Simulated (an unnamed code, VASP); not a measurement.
# SbH: VASP beside the unnamed code

```xyz
2
Lattice="3.1048 0.0000 0.0000 0.0000 3.1048 0.0000 0.0000 0.0000 3.1048" Properties=species:S:1:pos:R:3 pbc="T T T"
Sb    0.0000    0.0000    0.0000
H     1.5524    1.5524    1.5524
```

Alike in both runs: functional PBE; k mesh 12 × 12 × 12; occupations gaussian, width 0.1 eV; no spin polarisation.

The unnamed code relaxed the structure, and its values are those at the end. VASP's run is a single point on that final structure, the one shown.

|  | VASP | unnamed code |
| --- | --- | --- |
| version | VASP 6.6.1 | unnamed code |
| potentials or method | VASP PAW PBE potentials, release 64 (Sb, H) | scalar-relativistic, plane waves, PAW |
| plane-wave cutoff (eV) | 520 | 420 |
| valence electrons in the cell | 6 | 16 |

The unnamed code gave:

- gap on the k mesh at the Fermi level (eV): none
- pressure (GPa): 0.0

Q: What did VASP give for the same quantities?

A: gap on the k mesh at the Fermi level (eV): none; pressure (GPa): -0.2.

A gap of «none» marks a metal or a gap that the smearing closes. VASP's potentials hold 6 valence electrons a cell and the unnamed code's 16, so a difference there can come from the potentials and not from the codes.

Spin-orbit coupling is off throughout.

Cost of the runs:

- unnamed code: 2.8 s of wall time on 2 threads of an Intel Xeon Platinum 8581C (Emerald Rapids), started by `dft run input.yaml --threads 2 --pin off --max-ram 5120MiB --backend cpu --events-out ev --progress --plain --runs-dir out`.

Each run was timed once on a shared host, so it is rough. The unnamed code's time covers its whole relaxation, of 4 steps. The unnamed code was a development build. These times show the scale of the cost.
